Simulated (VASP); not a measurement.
# B16As15H (a cell with a defect) in VASP: notebook

The runs below take B16As15H (a cell with a defect) through single point, with PBE, LDA.

Everything below comes from runs of VASP 6.6.1. Logs are shortened: lines on timing, memory, paths and dates and some standing lists are left out, and cuts for length are marked.

### Step 1. The cell of the first run

The cell holds a defect, 32 atoms: a = 8.330 Å, b = 8.330 Å, c = 8.330 Å, α = 109.47°, β = 109.47°, γ = 109.47°.

### Step 2. Single point, PBE

Input file INCAR:

```
ALGO = Normal
EDIFF = 1E-6
ENCUT = 420
GGA = PE
GGA_COMPAT = F
ISIF = 2
ISMEAR = 0
LASPH = T
LCHARG = F
LREAL = Auto
LWAVE = F
NBANDS = 84
NELECT = 122.0
NELM = 120
PREC = Accurate
SIGMA = 0.01
```

Input file KPOINTS:

```
Automatic mesh
0
Gamma
  1 1 1
  0.25 0.25 0.25
```

Input file POSCAR:

```
B16As15H
1.0
   -4.8093417967      4.8093417967     -4.8093417967
    4.8093417967      4.8093417967      4.8093417967
    4.8093417967     -4.8093417967     -4.8093417967
B As H
16 15 1
Direct
    0.0033028317      0.0026160610      0.7502671434
   -0.0015965501      0.2506454191      0.5007846328
    0.0008208560      0.5001420952      0.2468174050
    0.0468641305      0.7973993189      0.0458059035
    0.2548534638      0.0036346797      0.5032482611
    0.2532946003      0.2560061564      0.2521878098
    0.2478903603      0.5001444754     -0.0002239450
    0.2494839386      0.7540638015      0.7502788073
    0.5042866381      0.0036034771      0.2537296724
    0.5018807028      0.2506604690     -0.0026927369
    0.4557785655      0.5019109786      0.7502828883
    0.4994159667      0.7506942860      0.4982943705
    0.7513860808      0.0026709875      0.0022532474
    0.7514224005      0.2505932721      0.7502585248
    0.7513575162      0.5018813712      0.4547495225
    0.7513738368      0.7540970170      0.2483493089
   -0.0007328774      0.0039071899     -0.0018235484
    0.0001969826      0.2520982143      0.7502761565
    0.0045327801      0.5018080745      0.5012903203
    0.0004036411      0.7508495249      0.2524854273
    0.2515357805      0.0028249022      0.7502792091
    0.2491746061      0.2486540474      0.4970983736
    0.2511799820      0.5026620395      0.2501243989
    0.2535261667      0.7508126994     -0.0007227345
    0.5025795207      0.0033511379      0.5014750141
    0.4982047820      0.2486435413      0.2480757255
    0.5023417713      0.5018265894      0.0034557918
    0.5035291747      0.7560162098      0.7502693757
    0.7513374584      0.0028180773      0.2504340277
    0.7513746781      0.2521551245     -0.0009377048
    0.7513688889      0.7560062478      0.5023527481
    0.7515812650      0.4008627787      0.7502060393
```

Potentials or basis: VASP PAW PBE potentials, release 64 (B, As, H).

Started as:

```console
cat potpaw_PBE.64/B/POTCAR potpaw_PBE.64/As/POTCAR potpaw_PBE.64/H/POTCAR > POTCAR
mpirun -np 1 vasp_std > vasp.out
```

OUTCAR:

```text
EDIFF = 1E-6
   ENCUT = 420
   GGA = PE
   ISIF = 2
   ISMEAR = 0
   LASPH = T
   LREAL = Auto
   NELECT = 122.0
   NELM = 120
   PREC = Accurate

 ion  position               nearest neighbor table
   1  0.003  0.003  0.750-  21 2.07  31 2.07  17 2.07  18 2.09
   2  0.998  0.251  0.501-  18 2.07  29 2.07  19 2.07  22 2.10
   3  0.001  0.500  0.247-  30 2.07  23 2.07  20 2.07  19 2.10
   4  0.047  0.797  0.046-  20 2.01  24 2.01  17 2.02
   5  0.255  0.004  0.503-  25 2.07  21 2.07  22 2.07  20 2.10
   6  0.253  0.256  0.252-  23 2.07  22 2.07  26 2.07  17 2.11
   7  0.248  0.500  1.000-  18 2.07  23 2.07  24 2.07  27 2.10
   8  0.249  0.754  0.750-  21 2.07  19 2.07  24 2.07  28 2.11
   9  0.504  0.004  0.254-  25 2.07  29 2.07  26 2.07  24 2.10
  10  0.502  0.251  0.997-  30 2.07  21 2.07  27 2.07  26 2.10
  11  0.456  0.502  0.750-  27 2.01  22 2.01  28 2.02
  12  0.499  0.751  0.498-  23 2.07  31 2.07  28 2.07  25 2.09
  13  0.751  0.003  0.002-  29 2.07  17 2.07  28 2.07  30 2.09
  14  0.751  0.251  0.750-  32 1.25  18 2.07  25 2.07  30 2.07
  15  0.751  0.502  0.455-  26 2.01  19 2.01  31 2.02
  16  0.751  0.754  0.248-  29 2.07  27 2.07  20 2.07  31 2.11
  17  0.999  0.004  0.998-   4 2.02   1 2.07  13 2.07   6 2.11
  18  0.000  0.252  0.750-  14 2.07   2 2.07   7 2.07   1 2.09
  19  0.005  0.502  0.501-  15 2.01   8 2.07   2 2.07   3 2.10
  20  0.000  0.751  0.252-   4 2.01  16 2.07   3 2.07   5 2.10
  21  0.252  0.003  0.750-   8 2.07   1 2.07  10 2.07   5 2.07
[... 8 lines left out ...]
  30  0.751  0.252  0.999-  14 2.07   3 2.07  10 2.07  13 2.09
  31  0.751  0.756  0.502-  15 2.02   1 2.07  12 2.07  16 2.11
  32  0.752  0.401  0.750-  14 1.25

  LATTYP: Found a body centered cubic cell.
 ALAT       =     9.6186835934

  Lattice vectors:

 A1 = (  -4.8093417967,   4.8093417967,  -4.8093417967)
 A2 = (   4.8093417967,   4.8093417967,   4.8093417967)
 A3 = (   4.8093417967,  -4.8093417967,  -4.8093417967)

Analysis of symmetry for initial positions (statically):
=====================================================================
 Subroutine PRICEL returns:
 Original cell was already a primitive cell.

 Routine SETGRP: Setting up the symmetry group for a
 body centered cubic supercell.

 Subroutine GETGRP returns: Found  1 space group operations
 (whereof  1 operations were pure point group operations)
 out of a pool of 48 trial point group operations.

The static configuration has the point symmetry C_1 .

Analysis of symmetry for dynamics (positions and initial velocities):
=====================================================================
 Subroutine PRICEL returns:
 Original cell was already a primitive cell.

 Routine SETGRP: Setting up the symmetry group for a
 body centered cubic supercell.

 Subroutine GETGRP returns: Found  1 space group operations
 (whereof  1 operations were pure point group operations)
 out of a pool of 48 trial point group operations.

The dynamic configuration has the point symmetry C_1 .

 Subroutine INISYM returns: Found  1 space group operations
 (whereof  1 operations are pure point group operations),
 and found     1 'primitive' translations

----------------------------------------------------------------------------------------

                                     Primitive cell

  volume of cell :     444.9558

  direct lattice vectors                    reciprocal lattice vectors
    -4.809341797  4.809341797 -4.809341797     0.000000000  0.103964330 -0.103964330
     4.809341797  4.809341797  4.809341797     0.103964330  0.103964330  0.000000000
     4.809341797 -4.809341797 -4.809341797     0.103964330  0.000000000 -0.103964330

  length of vectors
     8.330024343  8.330024343  8.330024343     0.147027766  0.147027766  0.147027766

  position of ions in fractional coordinates (direct lattice)
     0.003302832  0.002616061  0.750267143
     0.998403450  0.250645419  0.500784633
     0.000820856  0.500142095  0.246817405
     0.046864130  0.797399319  0.045805904
     0.254853464  0.003634680  0.503248261
     0.253294600  0.256006156  0.252187810
[... 24 lines left out ...]
     0.751368889  0.756006248  0.502352748
     0.751581265  0.400862779  0.750206039

  ion indices of the primitive-cell ions
   primitive index   ion index
                 1           1
                 2           2
                 3           3
                 4           4
                 5           5
                 6           6
[... 24 lines left out ...]
                31          31
                32          32

----------------------------------------------------------------------------------------

 KPOINTS: Automatic mesh

Automatic generation of k-mesh.
 Grid dimensions read from file:
 generate k-points for:    1    1    1

 Generating k-lattice:

  Cartesian coordinates                     Fractional coordinates (reciprocal lattice)
     0.000000000  0.103964330 -0.103964330     1.000000000  0.000000000  0.000000000
     0.103964330  0.103964330  0.000000000     0.000000000  1.000000000  0.000000000
     0.103964330  0.000000000 -0.103964330     0.000000000  0.000000000  1.000000000

  Length of vectors
     0.147027766  0.147027766  0.147027766

  Shift w.r.t. Gamma in fractional coordinates (k-lattice)
     0.250000000  0.250000000  0.250000000

 Subroutine IBZKPT returns following result:
 ===========================================

 Found      1 irreducible k-points:

 Following reciprocal coordinates:
            Coordinates               Weight
  0.250000  0.250000  0.250000      2.000000
   k-points           NKPTS =      1   k-points in BZ     NKDIM =      1   number of bands    NBANDS=     84
   number of dos      NEDOS =    301   number of ions     NIONS =     32
   total plane-waves  NPLWV = 175616
   dimension x,y,z NGX =    56 NGY =   56 NGZ =   56
   dimension x,y,z NGXF=   112 NGYF=  112 NGZF=  112
   ions per type =              16  15   1
   NGX,Y,Z   is equivalent  to a cutoff of  11.18, 11.18, 11.18 a.u.
   NGXF,Y,Z  is equivalent  to a cutoff of  22.35, 22.35, 22.35 a.u.
 SYSTEM =  unknown system
   PREC   = accura    normal or accurate (medium, high low for compatibility)
   ISTART =      0    job   : 0-new  1-cont  2-samecut
   ICHARG =      2    charge: 1-file 2-atom 10-const
   ISPIN  =      1    spin polarized calculation?
   LNONCOLLINEAR =      F non collinear calculations
   LSORBIT =      F    spin-orbit coupling
   LASPH  =      T    aspherical Exc in radial PAW
   ENCUT  =  420.0 eV  30.87 Ry    5.56 a.u.  13.92 13.92 13.92*2*pi/ulx,y,z
   NELM   =    120;   NELMIN=  2; NELMDL= -5     # of ELM steps
   EDIFF  = 0.1E-05   stopping-criterion for ELM
   LREAL  =      T    real-space projection
   EDIFFG = 0.1E-04   stopping-criterion for IOM
   NSW    =      0    number of steps for IOM
   IBRION =     -1    ionic relax: 0-MD 1-quasi-New 2-CG
   NFREE  =      0    steps in history (QN), initial steepest desc. (CG)
   ISIF   =      2    stress and relaxation
   ISYM   =      2    0-nonsym 1-usesym 2-fastsym
   POTIM  = 0.5000    time-step for ionic-motion
   TEBEG  =    0.0;   TEEND  =   0.0 temperature during run
   PSTRESS=    0.0 pullay stress
   NELECT =     122.0000    total number of electrons
   NUPDOWN=      -1.0000    fix difference up-down
   EMIN   =  10.00;   EMAX   =-10.00  energy-range for DOS
   EFERMI =   0.00;   METHOD = LEGACY
   ISMEAR =     0;   SIGMA  =   0.01  broadening in eV -4-tet -1-fermi 0-gaus
   EFERMI_NEDOS =   21; number of points for ismear=-14 and -15
   IALGO  =     38    algorithm
   IMIX   =      4    mixing-type and parameters
     AMIX     =   0.40;   BMIX     =  1.00
     AMIX_MAG =   1.60;   BMIX_MAG =  1.00
  volume/ion in A,a.u.               =      13.90        93.83
  Fermi-wavevector in a.u.,A,eV,Ry     =   1.063545  2.009808 15.389925  1.131128
  Thomas-Fermi vector in A             =   2.199033
   LORBIT       =      0    0 simple, 1 ext, 2 COOP (PROOUT), +10 PAW based schemes
   GGA     = PE    functional components
   LHFCALC =     F    Hartree Fock is set to
   AEXX    =    0.0000 exact exchange contribution
   IVDW    =     0    specifies the selected vdW correction
   LEPSILON=     F    determine dielectric tensor
   LRPA    =     F    only Hartree local field effects (RPA)
 non-spin polarized calculation
 Gauss-broadening in eV      SIGMA  =   0.01
  energy-cutoff  :      420.00
  volume of cell :      444.96
 maximum number of plane-waves:      8676
 NGX is ok and might be reduce to    56
   NGX = 27   NGY = 27   NGZ = 27

 number of electron     121.9999999 magnetization

 Free energy of the ion-electron system (eV)
  ---------------------------------------------------
  ext. energy  EPLUGINS =         0.00000000
  ---------------------------------------------------
  free energy    TOTEN  =      -186.72229236 eV

  energy without entropy =     -186.72229236  energy(sigma->0) =     -186.72229236

 E-fermi :   4.4383     XC(G=0): -10.2024

 val. band max:        4.3900062382   @ k =   0.2500   0.2500   0.2500
 cond. band min:       5.6411622228   @ k =   0.2500   0.2500   0.2500
 fundamental gap:      1.2511559846
 Fermi energy:         4.4382686902

 k-point     1 :       0.2500    0.2500    0.2500
  band No.  band energies     occupation
      1      -8.7811      2.00000
      2      -8.7810      2.00000
      3      -8.7299      2.00000
      4      -8.3630      2.00000
      5      -6.6326      2.00000
      6      -6.6278      2.00000
[... 65 lines left out ...]
     72       8.1932      0.00000
     73       8.1933      0.00000
 [bands above 73 left out]

------------------------ aborting loop because EDIFF is reached ----------------------------------------

  FORCE on cell =-STRESS in cart. coord.  units (eV):
  Direction    XX          YY          ZZ          XY          YZ          ZX
  --------------------------------------------------------------------------------------
  -------------------------------------------------------------------------------------
  Total      -14.2865910    -14.2895924    -14.2875175     -0.9577428     -0.9638681     -0.9599653
  in kB      -51.4425244    -51.4533319    -51.4458605     -3.4485980     -3.4706535     -3.4566007
  external PRESSURE =     -51.4472389 kB  Pullay stress =       0.0000000 kB

 VOLUME and BASIS-vectors are now :
 -----------------------------------------------------------------------------
  energy-cutoff  :      420.00
  volume of cell :      444.96
      direct lattice vectors                 reciprocal lattice vectors
    -4.809341797  4.809341797 -4.809341797     0.000000000  0.103964330 -0.103964330
     4.809341797  4.809341797  4.809341797     0.103964330  0.103964330  0.000000000
     4.809341797 -4.809341797 -4.809341797     0.103964330  0.000000000 -0.103964330

 POSITION                                       TOTAL-FORCE (eV/Angst)
 -----------------------------------------------------------------------------------
      3.60499     -3.57983     -3.61159        -0.000591     -0.010569     -0.002244
     -1.18778      3.59866     -6.00467         0.001857      0.006730     -0.000236
      3.58844      1.22227      1.21438         0.006897      0.002626      0.000181
      3.82988      3.84006      3.38928        -0.011185     -0.005798      0.000815
      1.21210     -1.17714     -3.62849         0.001350      0.003137      0.006229
      1.22590      1.23654     -1.19982        -0.003060     -0.003696     -0.010354
[... 24 lines left out ...]
      2.43829      4.83350     -2.39368         0.022998     -0.002277      0.004380
      1.92127      1.93450     -5.29472         0.013810      0.010744      0.012077
 -----------------------------------------------------------------------------------
    total drift:                               -0.018202     -0.022856      0.005486

  FREE ENERGIE OF THE ION-ELECTRON SYSTEM (eV)
  ---------------------------------------------------
  free  energy   TOTEN  =      -186.7222923591 eV

  energy  without entropy=     -186.7222923591  energy(sigma->0) =     -186.72229236
```

It took 66 s on 1 thread of Intel Xeon 8481C, shared host; peak memory 0.41 GiB.

Results:

```
Free energy   : -186.7223 eV
Largest force : 0.033 eV/Å
```

Forces in eV/Å, atoms in the order of the input:
```
B   -0.001 -0.011 -0.002
B    0.002  0.007  0.000
B    0.007  0.003  0.000
B   -0.011 -0.006  0.001
B    0.001  0.003  0.006
B   -0.003 -0.004 -0.010
B    0.000  0.007  0.001
B   -0.001 -0.008 -0.002
B    0.002  0.002  0.005
B    0.007  0.003  0.001
B   -0.012  0.002 -0.012
B    0.001  0.000 -0.014
B   -0.013  0.001  0.001
B    0.002  0.000  0.001
B    0.001 -0.008 -0.011
B   -0.010 -0.004 -0.005
As   0.006  0.000  0.023
As   0.012  0.010  0.011
As  -0.008  0.012 -0.016
As   0.015 -0.026 -0.006
As  -0.003 -0.003 -0.001
As  -0.020 -0.005  0.008
As  -0.001  0.003 -0.003
As  -0.016  0.009 -0.007
As   0.001  0.006  0.003
As  -0.009 -0.025  0.019
As   0.006 -0.007 -0.017
As   0.006  0.020  0.005
As  -0.004  0.003  0.001
As   0.004  0.007  0.002
As   0.023 -0.002  0.004
H    0.014  0.011  0.012
```

Caveat: the k points lie up to 0.92 Å⁻¹ apart, too coarse for converged energies, forces and pressures; the cell carries a net charge on a neutralising background, which shifts energy and pressure; the cell is charged against a uniform background, so pressure and absolute levels hang on convention.

(Part 1 of 3 ends here.)
